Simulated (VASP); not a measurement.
# Hf3HN3 in VASP: relaxation of the atoms with PBEsol

Aim: the relaxation of the atoms of Hf3HN3 with PBEsol.

Everything below comes from runs of VASP 6.6.1. Logs are shortened: lines on timing, memory, paths and dates and some standing lists are left out, and cuts for length are marked.

**1. The cell of the first run**

The cell holds a slab with vacuum, 7 atoms: a = 3.183 Å, b = 3.183 Å, c = 25.497 Å, α = 90.00°, β = 90.00°, γ = 120.00°.

**2. Relaxation of the atoms, PBEsol**

Contents of INCAR:

```
SYSTEM = Hf3HN3
PREC     = Accurate       ! precision mode
ENCUT    = 520            ! plane-wave cutoff, eV
EDIFF    = 1E-6           ! SCF threshold, eV
ISMEAR   = 0              ! smearing method
SIGMA    = 0.1            ! smearing width, eV
LREAL    = .FALSE.        ! projectors in reciprocal space
LASPH    = .TRUE.         ! aspherical terms in the spheres
NELM     = 60             ! most SCF steps
ALGO     = Normal         ! electronic algorithm
ISIF     = 2              ! what is computed and relaxed
LWAVE    = .FALSE.        ! write WAVECAR
LCHARG   = .FALSE.        ! write CHGCAR
LDIPOL   = .TRUE.       
IDIPOL   = 3            
DIPOL    = 0.5 0.5 0.484
GGA      = PS             ! functional
IBRION   = 2              ! ionic algorithm
NSW      = 90             ! ionic steps
EDIFFG   = -0.03          ! ionic threshold
```

Contents of KPOINTS:

```
regular mesh
0
G
  9 9 1
  0 0 0
```

Contents of POSCAR:

```
Hf3HN3
1.0
    3.1830776025      0.0000000000      0.0000000000
   -1.5915388013      2.7566260660      0.0000000000
    0.0000000000      0.0000000000     25.4974299482
N Hf H
3 3 1
Selective dynamics
Direct
    0.3333333333      0.6666666667      0.3333669321  F F F
    0.0000000000      0.0000000000      0.4352976751  F F F
    0.6666666667      0.3333333333      0.5372239459  T T T
    0.6666666667      0.3333333333      0.3843323037  F F F
    0.3333333333      0.6666666667      0.4880225877  T T T
    0.0000000000      0.0000000000      0.5874557383  T T T
    0.3333333333      0.6666666667      0.6243221990  T T T
```

Potentials or basis: VASP PAW PBE potentials, release 64 (N, Hf_pv, H).

Command:

```
$ cat potpaw_PBE.64/N/POTCAR potpaw_PBE.64/Hf_pv/POTCAR potpaw_PBE.64/H/POTCAR > POTCAR
$ mpirun -np 1 vasp_std > vasp.out
```

OUTCAR:

```text
SYSTEM = Hf3HN3
   PREC = Accurate
   ENCUT = 520
   EDIFF = 1E-6
   ISMEAR = 0
   LREAL = .FALSE.
   LASPH = .TRUE.
   NELM = 60
   ISIF = 2
   GGA = PS
   IBRION = 2
   NSW = 90
   EDIFFG = -0.03

 ion  position               nearest neighbor table
   1  0.333  0.667  0.333-   4 2.25   4 2.25   4 2.25
   2  0.000  0.000  0.435-   4 2.25   4 2.25   4 2.25   5 2.28   5 2.28   5 2.28
   3  0.667  0.333  0.537-   5 2.23   5 2.23   5 2.23   6 2.24   6 2.24   6 2.24
   4  0.667  0.333  0.384-   2 2.25   2 2.25   2 2.25   1 2.25   1 2.25   1 2.25   5 3.22   5 3.22
                             5 3.22
   5  0.333  0.667  0.488-   3 2.23   3 2.23   3 2.23   2 2.28   2 2.28   2 2.28   6 3.13   6 3.13
                             6 3.13   4 3.22   4 3.22   4 3.22
   6  0.000  0.000  0.587-   7 2.06   7 2.06   7 2.06   3 2.24   3 2.24   3 2.24   5 3.13   5 3.13
                             5 3.13
   7  0.333  0.667  0.624-   6 2.06   6 2.06   6 2.06

  LATTYP: Found a hexagonal cell.
 ALAT       =     3.1830776025
 C/A-ratio  =     8.0103073605

  Lattice vectors:

 A1 = (   3.1830776025,   0.0000000000,   0.0000000000)
 A2 = (  -1.5915388013,   2.7566260660,   0.0000000000)
 A3 = (   0.0000000000,   0.0000000000,  25.4974299482)

Analysis of symmetry for initial positions (statically):
=====================================================================
 Subroutine PRICEL returns:
 Original cell was already a primitive cell.

 Routine SETGRP: Setting up the symmetry group for a
 hexagonal supercell.

 Subroutine GETGRP returns: Found  6 space group operations
 (whereof  6 operations were pure point group operations)
 out of a pool of 24 trial point group operations.

The static configuration has the point symmetry C_3v.

Analysis of symmetry for dynamics (positions and initial velocities):
=====================================================================
 Subroutine PRICEL returns:
 Original cell was already a primitive cell.

 Routine SETGRP: Setting up the symmetry group for a
 hexagonal supercell.

 Subroutine GETGRP returns: Found  6 space group operations
 (whereof  6 operations were pure point group operations)
 out of a pool of 24 trial point group operations.

The dynamic configuration has the point symmetry C_3v.

Analysis of constrained symmetry for selective dynamics:
=====================================================================
 Subroutine PRICEL returns:
 Original cell was already a primitive cell.

 Routine SETGRP: Setting up the symmetry group for a
 hexagonal supercell.

 Subroutine GETGRP returns: Found  6 space group operations
 (whereof  6 operations were pure point group operations)
 out of a pool of 24 trial point group operations.

The constrained configuration has the point symmetry C_3v.

 Subroutine INISYM returns: Found  6 space group operations
 (whereof  6 operations are pure point group operations),
 and found     1 'primitive' translations

----------------------------------------------------------------------------------------

                                     Primitive cell

  volume of cell :     223.7286

  direct lattice vectors                    reciprocal lattice vectors
     3.183077603  0.000000000  0.000000000     0.314161364  0.181381148  0.000000000
    -1.591538801  2.756626066  0.000000000     0.000000000  0.362762296  0.000000000
     0.000000000  0.000000000 25.497429948     0.000000000  0.000000000  0.039219639

  length of vectors
     3.183077603  3.183077603 25.497429948     0.362762296  0.362762296  0.039219639

  position of ions in fractional coordinates (direct lattice)
     0.333333333  0.666666667  0.333366932
     0.000000000  0.000000000  0.435297675
     0.666666667  0.333333333  0.537223946
     0.666666667  0.333333333  0.384332304
     0.333333333  0.666666667  0.488022588
     0.000000000  0.000000000  0.587455738
     0.333333333  0.666666667  0.624322199

  ion indices of the primitive-cell ions
   primitive index   ion index
                 1           1
                 2           2
                 3           3
                 4           4
                 5           5
                 6           6
                 7           7

----------------------------------------------------------------------------------------

 KPOINTS: regular mesh

Automatic generation of k-mesh.
 Grid dimensions read from file:
 generate k-points for:    9    9    1

 Generating k-lattice:

  Cartesian coordinates                     Fractional coordinates (reciprocal lattice)
     0.034906818  0.020153461  0.000000000     0.111111111  0.000000000  0.000000000
     0.000000000  0.040306922  0.000000000     0.000000000  0.111111111  0.000000000
     0.000000000  0.000000000  0.039219639     0.000000000  0.000000000  1.000000000

  Length of vectors
     0.040306922  0.040306922  0.039219639

  Shift w.r.t. Gamma in fractional coordinates (k-lattice)
     0.000000000  0.000000000  0.000000000

 Subroutine IBZKPT returns following result:
 ===========================================

 Found     12 irreducible k-points:

 Following reciprocal coordinates:
            Coordinates               Weight
  0.000000  0.000000  0.000000      1.000000
  0.111111  0.000000  0.000000      6.000000
  0.222222  0.000000  0.000000      6.000000
  0.333333 -0.000000  0.000000      6.000000
  0.444444  0.000000  0.000000      6.000000
  0.111111  0.111111  0.000000      6.000000
  0.222222  0.111111  0.000000     12.000000
  0.333333  0.111111  0.000000     12.000000
  0.444444  0.111111  0.000000      6.000000
  0.222222  0.222222  0.000000      6.000000
  0.333333  0.222222  0.000000     12.000000
  0.333333  0.333333  0.000000      2.000000
   k-points           NKPTS =     12   k-points in BZ     NKDIM =     12   number of bands    NBANDS=     27
   number of dos      NEDOS =    301   number of ions     NIONS =      7
   total plane-waves  NPLWV = 110592
   dimension x,y,z NGX =    24 NGY =   24 NGZ =  192
   dimension x,y,z NGXF=    48 NGYF=   48 NGZF=  384
   ions per type =               3   3   1
   NGX,Y,Z   is equivalent  to a cutoff of  12.53, 12.53, 12.52 a.u.
   NGXF,Y,Z  is equivalent  to a cutoff of  25.07, 25.07, 25.04 a.u.
 SYSTEM =  Hf3HN3
   PREC   = accura    normal or accurate (medium, high low for compatibility)
   ISTART =      0    job   : 0-new  1-cont  2-samecut
   ICHARG =      2    charge: 1-file 2-atom 10-const
   ISPIN  =      1    spin polarized calculation?
   LNONCOLLINEAR =      F non collinear calculations
   LSORBIT =      F    spin-orbit coupling
   LASPH  =      T    aspherical Exc in radial PAW
   ENCUT  =  520.0 eV  38.22 Ry    6.18 a.u.   5.92  5.92 47.41*2*pi/ulx,y,z
   NELM   =     60;   NELMIN=  2; NELMDL= -5     # of ELM steps
   EDIFF  = 0.1E-05   stopping-criterion for ELM
   LREAL  =      F    real-space projection
   EDIFFG = -.3E-01   stopping-criterion for IOM
   NSW    =     90    number of steps for IOM
   IBRION =      2    ionic relax: 0-MD 1-quasi-New 2-CG
   NFREE  =      1    steps in history (QN), initial steepest desc. (CG)
   ISIF   =      2    stress and relaxation
   ISYM   =      2    0-nonsym 1-usesym 2-fastsym
   POTIM  = 0.5000    time-step for ionic-motion
   TEBEG  =    0.0;   TEEND  =   0.0 temperature during run
   PSTRESS=    0.0 pullay stress
   NELECT =      46.0000    total number of electrons
   NUPDOWN=      -1.0000    fix difference up-down
   EMIN   =  10.00;   EMAX   =-10.00  energy-range for DOS
   EFERMI =   0.00;   METHOD = LEGACY
   ISMEAR =     0;   SIGMA  =   0.10  broadening in eV -4-tet -1-fermi 0-gaus
   EFERMI_NEDOS =   21; number of points for ismear=-14 and -15
   IALGO  =     38    algorithm
   IMIX   =      4    mixing-type and parameters
     AMIX     =   0.40;   BMIX     =  1.00
     AMIX_MAG =   1.60;   BMIX_MAG =  1.00
  volume/ion in A,a.u.               =      31.96       215.69
  Fermi-wavevector in a.u.,A,eV,Ry     =   0.966244  1.825937 12.702781  0.933628
  Thomas-Fermi vector in A             =   2.096029
   LORBIT       =      0    0 simple, 1 ext, 2 COOP (PROOUT), +10 PAW based schemes
   GGA     = PS    functional components
   LHFCALC =     F    Hartree Fock is set to
   AEXX    =    0.0000 exact exchange contribution
   IVDW    =     0    specifies the selected vdW correction
   LEPSILON=     F    determine dielectric tensor
   LRPA    =     F    only Hartree local field effects (RPA)
 conjugate gradient relaxation of ions
 non-spin polarized calculation
 Gauss-broadening in eV      SIGMA  =   0.10
  energy-cutoff  :      520.00
  volume of cell :      223.73
 maximum number of plane-waves:      6054
 NGX is ok and might be reduce to    24

 dipolmoment           0.000000      0.000000      0.013570 electrons x Angstroem

--------------------------------------- Ionic step        1  -------------------------------------------

 number of electron      46.0000012 magnetization

 Free energy of the ion-electron system (eV)
  ---------------------------------------------------
  ext. energy  EPLUGINS =         0.00000000
  ---------------------------------------------------
  free energy    TOTEN  =       -68.49424155 eV

  energy without entropy =      -68.48723387  energy(sigma->0) =      -68.49073771

------------------------ aborting loop because EDIFF is reached ----------------------------------------

  FORCE on cell =-STRESS in cart. coord.  units (eV):
  Direction    XX          YY          ZZ          XY          YZ          ZX
  --------------------------------------------------------------------------------------
  -------------------------------------------------------------------------------------
  Total       -2.7007581     -2.7007581     -5.5322265      0.0000000      0.0000000      0.0000000
  in kB      -19.3408153    -19.3408153    -39.6176803      0.0000000      0.0000000      0.0000000
  external PRESSURE =     -26.0997703 kB  Pullay stress =       0.0000000 kB
[... 315 lines left out ...]
--------------------------------------- Ionic step        9  -------------------------------------------

 number of electron      46.0000007 magnetization

 dipolmoment           0.000000      0.000000     -0.221331 electrons x Angstroem

 Free energy of the ion-electron system (eV)
  ---------------------------------------------------
  ext. energy  EPLUGINS =         0.00000000
  ---------------------------------------------------
  free energy    TOTEN  =       -68.50058225 eV

  energy without entropy =      -68.49416603  energy(sigma->0) =      -68.49737414

 E-fermi :  -1.6700     XC(G=0):  -4.8427

 val. band max:       -1.7666698573   @ k =   0.4444   0.0000   0.0000
 cond. band min:      -1.5986353677   @ k =   0.1111   0.1111   0.0000
 fundamental gap:      0.1680344896
 Fermi energy:        -1.6699756090

 k-point     1 :       0.0000    0.0000    0.0000
  band No.  band energies     occupation
      1     -33.5330      2.00000
      2     -32.9425      2.00000
      3     -32.7914      2.00000
      4     -32.7914      2.00000
      5     -32.6060      2.00000
      6     -32.6060      2.00000
[... 349 lines left out ...]
     26       0.3796      0.00000
     27       1.1744      0.00000

------------------------ aborting loop because EDIFF is reached ----------------------------------------

 vacuum level on the upper side and lower side of the slab       (xc-potential included)        -2.250         2.216

  FORCE on cell =-STRESS in cart. coord.  units (eV):
  Direction    XX          YY          ZZ          XY          YZ          ZX
  --------------------------------------------------------------------------------------
  -------------------------------------------------------------------------------------
  Total       -2.5005163     -2.5005163     -4.8628112      0.0000000      0.0000000      0.0000000
  in kB      -17.9068328    -17.9068328    -34.8238271      0.0000000      0.0000000      0.0000000
  external PRESSURE =     -23.5458309 kB  Pullay stress =       0.0000000 kB
[... 22 lines left out ...]
  FREE ENERGIE OF THE ION-ELECTRON SYSTEM (eV)
  ---------------------------------------------------
  free  energy   TOTEN  =       -68.5005822541 eV

  energy  without entropy=      -68.4941660276  energy(sigma->0) =      -68.49737414

 reached required accuracy - stopping structural energy minimisation

 vacuum level on the upper side and lower side of the slab         2.009         6.572
```

Run time: 12 min. Hardware: 1 thread of AMD EPYC 7R43 (Zen 3), shared host; peak memory 0.32 GiB.

What came out:

```yaml
Free_energy: -68.5006 eV
Energy_gained_by_relaxing: 0.9 meV/atom
Ionic_steps: 9
Band_gap_on_the_k_mesh: 0.17 eV (least direct gap 0.23 eV)
```

Step by step:
| step | energy change (eV) | largest force on free atoms (eV/Å) | pressure (GPa) |
| --- | --- | --- | --- |
| 1 | 0.0000 | 0.3132 | -2.61 |
| 2 | -0.0042 | 0.1355 | -2.55 |
| 3 | -0.0042 | 0.1157 | -2.55 |
| 4 | -0.0051 | 0.0913 | -2.51 |
| 5 | -0.0057 | 0.0654 | -2.42 |
| 6 | -0.0060 | 0.0379 | -2.42 |
| 7 | -0.0060 | 0.0376 | -2.42 |
| 8 | -0.0061 | 0.0318 | -2.40 |
| 9 | -0.0063 | 0.0137 | -2.35 |

Final structure:
```
CELL_PARAMETERS angstrom
3.18308 0.00000 0.00000
-1.59154 2.75663 0.00000
0.00000 0.00000 25.49743
ATOMIC_POSITIONS crystal
N 0.33333 0.66667 0.33337
N 0.00000 0.00000 0.43530
N 0.66667 0.33333 0.53669
Hf 0.66667 0.33333 0.38433
Hf 0.33333 0.66667 0.48707
Hf 0.00000 0.00000 0.58625
H 0.33333 0.66667 0.62408
```

Caveat: the PAW data sets were made with another functional, which shifts forces and pressure a little; spin-orbit coupling is left out, which moves the levels of the heavy elements.
